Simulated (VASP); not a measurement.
# Zr3AlN3 (P-6m2) in VASP: single point with r2SCAN

Aim: the single point of Zr3AlN3 with r2SCAN.

All numbers are computed with VASP 6.6.1; they aren't measurements. Logs are shortened: lines on timing, memory, paths and dates and some standing lists are left out, and cuts for length are marked.

## Step 1: The cell of the first run

Symmetry: P-6m2, No. 187, hexagonal system. Conventional cell: a = 3.265 Å, b = 3.265 Å, c = 9.964 Å, α = 90.00°, β = 90.00°, γ = 120.00°. Within 3.0 Å of Zr (site symmetry 3m) lie 4 N at 2.28 to 2.30 Å and 3 Al at 2.96 Å. Zr (site symmetry -6m2) has 6 N at 2.34 Å within 3.1 Å. Al (site symmetry -6m2) has 3 N at 1.89 Å within 2.5 Å. N (site symmetry -6m2) has 3 Al at 1.89 Å and 2 Zr at 2.28 Å within 2.5 Å. N (site symmetry 3m) has 6 Zr at 2.30 to 2.34 Å and 1 N at 2.76 Å within 3.0 Å.

## Step 2: Single point, r2SCAN

POSCAR reads:

```
Zr3AlN3
1.0
    3.2653714364      0.0000000000      0.0000000000
   -1.6326857182      2.8278946167      0.0000000000
    0.0000000000      0.0000000000      9.9640243913
Zr Al N
3 1 3
Direct
    0.3333333333      0.6666666667      0.7711281856
    0.3333333333      0.6666666667      0.2288718144
    0.0000000000      0.0000000000      0.5000000000
    0.0000000000      0.0000000000      0.0000000000
    0.3333333333      0.6666666667      0.0000000000
    0.6666666667      0.3333333333      0.6383047399
    0.6666666667      0.3333333333      0.3616952601
```

INCAR.step1 reads:

```
PREC = Accurate
ENCUT = 660
ISMEAR = 0
SIGMA = 0.1
LREAL = False
LASPH = True
NELM = 120
NBANDS = 36
GGA = PE
ALGO = Normal
EDIFF = 1E-5
LWAVE = True
LCHARG = False
GGA_COMPAT = False
```

INCAR.step2 reads:

```
PREC = Accurate
ENCUT = 660
EDIFF = 1E-6
ISMEAR = 0
SIGMA = 0.1
LREAL = False
LASPH = True
NELM = 120
ALGO = Normal
ISIF = 2
LWAVE = False
LCHARG = False
METAGGA = R2SCAN
LMIXTAU = True
NBANDS = 36
ISTART = 1
GGA_COMPAT = False
```

KPOINTS reads:

```
Automatic mesh
0
Gamma
  12 12 4
```

Potentials or basis: VASP PAW PBE potentials, release 64 (Zr_sv, Al, N).

Command:

```sh
> cat potpaw_PBE.64/Zr_sv/POTCAR potpaw_PBE.64/Al/POTCAR potpaw_PBE.64/N/POTCAR > POTCAR
> cp INCAR.step1 INCAR
> mpirun -np 1 vasp_std > vasp.out
> cp INCAR.step2 INCAR
> mpirun -np 1 vasp_std > vasp.out
```

OUTCAR:

```text
PREC = Accurate
   ENCUT = 660
   EDIFF = 1E-6
   ISMEAR = 0
   LREAL = False
   LASPH = True
   NELM = 120
   ISIF = 2
   METAGGA = R2SCAN
   ISTART = 1

 ion  position               nearest neighbor table
   1  0.333  0.667  0.771-   5 2.28   6 2.30   6 2.30   6 2.30   4 2.96   4 2.96   4 2.96   3 3.29
                             3 3.29   3 3.29
   2  0.333  0.667  0.229-   5 2.28   7 2.30   7 2.30   7 2.30   4 2.96   4 2.96   4 2.96   3 3.29
                             3 3.29   3 3.29
   3  0.000  0.000  0.500-   6 2.34   7 2.34   6 2.34   7 2.34   6 2.34   7 2.34   1 3.29   2 3.29
                             1 3.29   2 3.29   1 3.29   2 3.29
   4  0.000  0.000  0.000-   5 1.89   5 1.89   5 1.89   1 2.96   2 2.96   2 2.96   1 2.96   2 2.96
                             1 2.96
   5  0.333  0.667  0.000-   4 1.89   4 1.89   4 1.89   1 2.28   2 2.28
   6  0.667  0.333  0.638-   1 2.30   1 2.30   1 2.30   3 2.34   3 2.34   3 2.34
   7  0.667  0.333  0.362-   2 2.30   2 2.30   2 2.30   3 2.34   3 2.34   3 2.34

  LATTYP: Found a hexagonal cell.
 ALAT       =     3.2653714364
 C/A-ratio  =     3.0514214341

  Lattice vectors:

 A1 = (   3.2653714364,   0.0000000000,   0.0000000000)
 A2 = (  -1.6326857182,   2.8278946167,   0.0000000000)
 A3 = (   0.0000000000,   0.0000000000,   9.9640243913)

Analysis of symmetry for initial positions (statically):
=====================================================================
 Subroutine PRICEL returns:
 Original cell was already a primitive cell.

 Routine SETGRP: Setting up the symmetry group for a
 hexagonal supercell.

 Subroutine GETGRP returns: Found 12 space group operations
 (whereof 12 operations were pure point group operations)
 out of a pool of 24 trial point group operations.

The static configuration has the point symmetry D_3h.

Analysis of symmetry for dynamics (positions and initial velocities):
=====================================================================
 Subroutine PRICEL returns:
 Original cell was already a primitive cell.

 Routine SETGRP: Setting up the symmetry group for a
 hexagonal supercell.

 Subroutine GETGRP returns: Found 12 space group operations
 (whereof 12 operations were pure point group operations)
 out of a pool of 24 trial point group operations.

The dynamic configuration has the point symmetry D_3h.

 Subroutine INISYM returns: Found 12 space group operations
 (whereof 12 operations are pure point group operations),
 and found     1 'primitive' translations

----------------------------------------------------------------------------------------
[... 110 lines left out ...]
   ISYM   =      2    0-nonsym 1-usesym 2-fastsym
   POTIM  = 0.5000    time-step for ionic-motion
   TEBEG  =    0.0;   TEEND  =   0.0 temperature during run
   PSTRESS=    0.0 pullay stress
   NELECT =      54.0000    total number of electrons
   NUPDOWN=      -1.0000    fix difference up-down
   EMIN   =  10.00;   EMAX   =-10.00  energy-range for DOS
   EFERMI =   0.00;   METHOD = LEGACY
   ISMEAR =     0;   SIGMA  =   0.10  broadening in eV -4-tet -1-fermi 0-gaus
   EFERMI_NEDOS =   21; number of points for ismear=-14 and -15
   IALGO  =     38    algorithm
   IMIX   =      4    mixing-type and parameters
     AMIX     =   0.40;   BMIX     =  1.00
     AMIX_MAG =   1.60;   BMIX_MAG =  1.00
  volume/ion in A,a.u.               =      13.14        88.70
  Fermi-wavevector in a.u.,A,eV,Ry     =   1.370658  2.590169 25.561324  1.878704
  Thomas-Fermi vector in A             =   2.496425
   LORBIT       =      0    0 simple, 1 ext, 2 COOP (PROOUT), +10 PAW based schemes
   METAGGA = R2SCAN    functional components
   LHFCALC =     F    Hartree Fock is set to
   AEXX    =    0.0000 exact exchange contribution
   IVDW    =     0    specifies the selected vdW correction
   LEPSILON=     F    determine dielectric tensor
   LRPA    =     F    only Hartree local field effects (RPA)
 non-spin polarized calculation
 Gauss-broadening in eV      SIGMA  =   0.10
  energy-cutoff  :      660.00
  volume of cell :       92.01
 maximum number of plane-waves:      3582
 NGX is ok and might be reduce to    28

 number of electron      54.0000000 magnetization

 Free energy of the ion-electron system (eV)
  ---------------------------------------------------
  ext. energy  EPLUGINS =         0.00000000
  ---------------------------------------------------
  free energy    TOTEN  =      -113.05187555 eV

  energy without entropy =     -113.04423658  energy(sigma->0) =     -113.04805606

 E-fermi :  10.5161     XC(G=0): -12.6301

 val. band max:       10.5023362320   @ k =   0.3333  -0.0000   0.0000
 cond. band min:      10.5205217296   @ k =   0.0833  -0.0000   0.2500
 fundamental gap:      0.0181854976
 Fermi energy:        10.5160823156

 k-point     1 :       0.0000    0.0000    0.0000
  band No.  band energies     occupation
      1     -40.6827      2.00000
      2     -40.2727      2.00000
      3     -40.2687      2.00000
      4     -18.4451      2.00000
      5     -17.9282      2.00000
      6     -17.7093      2.00000
[... 925 lines left out ...]
     35      14.4671      0.00000
     36      14.6089      0.00000

 [... further k-points ...]

------------------------ aborting loop because EDIFF is reached ----------------------------------------

  FORCE on cell =-STRESS in cart. coord.  units (eV):
  Direction    XX          YY          ZZ          XY          YZ          ZX
  --------------------------------------------------------------------------------------
  -------------------------------------------------------------------------------------
  Total       -0.9916781     -0.9916781     -0.3693743      0.0000000      0.0000000      0.0000000
  in kB      -17.2683447    -17.2683447     -6.4320096      0.0000000      0.0000000      0.0000000
  external PRESSURE =     -13.6562330 kB  Pullay stress =       0.0000000 kB

 VOLUME and BASIS-vectors are now :
 -----------------------------------------------------------------------------
  energy-cutoff  :      660.00
  volume of cell :       92.01
      direct lattice vectors                 reciprocal lattice vectors
     3.265371436  0.000000000  0.000000000     0.306243874  0.176809983  0.000000000
    -1.632685718  2.827894617  0.000000000     0.000000000  0.353619967  0.000000000
     0.000000000  0.000000000  9.964024391     0.000000000  0.000000000  0.100361055

 POSITION                                       TOTAL-FORCE (eV/Angst)
 -----------------------------------------------------------------------------------
     -0.00000      1.88526      7.68354        -0.000000     -0.000000      0.079161
     -0.00000      1.88526      2.28048         0.000000      0.000000     -0.079161
      0.00000      0.00000      4.98201         0.000000     -0.000000     -0.000000
      0.00000      0.00000      0.00000        -0.000000      0.000000     -0.000000
     -0.00000      1.88526      0.00000         0.000000     -0.000000     -0.000000
      1.63269      0.94263      6.36008        -0.000000     -0.000000     -0.018661
      1.63269      0.94263      3.60394         0.000000     -0.000000      0.018661
 -----------------------------------------------------------------------------------
    total drift:                                0.000000     -0.000000     -0.000000

  FREE ENERGIE OF THE ION-ELECTRON SYSTEM (eV)
  ---------------------------------------------------
  free  energy   TOTEN  =      -113.0518755459 eV

  energy  without entropy=     -113.0442365838  energy(sigma->0) =     -113.04805606
```

OUTCAR.step1:

```text
PREC = Accurate
   ENCUT = 660
   ISMEAR = 0
   LREAL = False
   LASPH = True
[... 1181 lines left out ...]
      0.00000      0.00000      0.00000         0.000000      0.000000      0.000000
     -0.00000      1.88526      0.00000         0.000000      0.000000      0.000000
      1.63269      0.94263      6.36008        -0.000000      0.000000     -0.002183
      1.63269      0.94263      3.60394        -0.000000      0.000000      0.002183
 -----------------------------------------------------------------------------------
    total drift:                                0.000000     -0.000000     -0.000000

  FREE ENERGIE OF THE ION-ELECTRON SYSTEM (eV)
  ---------------------------------------------------
  free  energy   TOTEN  =       -63.6755170762 eV

  energy  without entropy=      -63.6683150843  energy(sigma->0) =      -63.67191608
```

Run time: 25 min. Hardware: 1 thread of Oxide Virtual Turin-like, shared host; peak memory 0.39 GiB.

What came out:

- Free energy: -113.0519 eV
- Pressure: -1.4 GPa
- Largest force: 0.079 eV/Å
- Band gap on the k mesh: zero (bands 27 and 28 overlap by 0.97 eV)

Forces on the atoms (eV/Å):
```
Zr   0.000  0.000  0.079
Zr   0.000  0.000 -0.079
Zr   0.000  0.000  0.000
Al   0.000  0.000  0.000
N    0.000  0.000  0.000
N    0.000  0.000 -0.019
N    0.000  0.000  0.019
```

Stress tensor (GPa, compression positive):
```
-1.73  0.00  0.00
 0.00 -1.73  0.00
 0.00  0.00 -0.64
```

Caveat: the PAW data sets were made with another functional, which shifts forces and pressure a little.
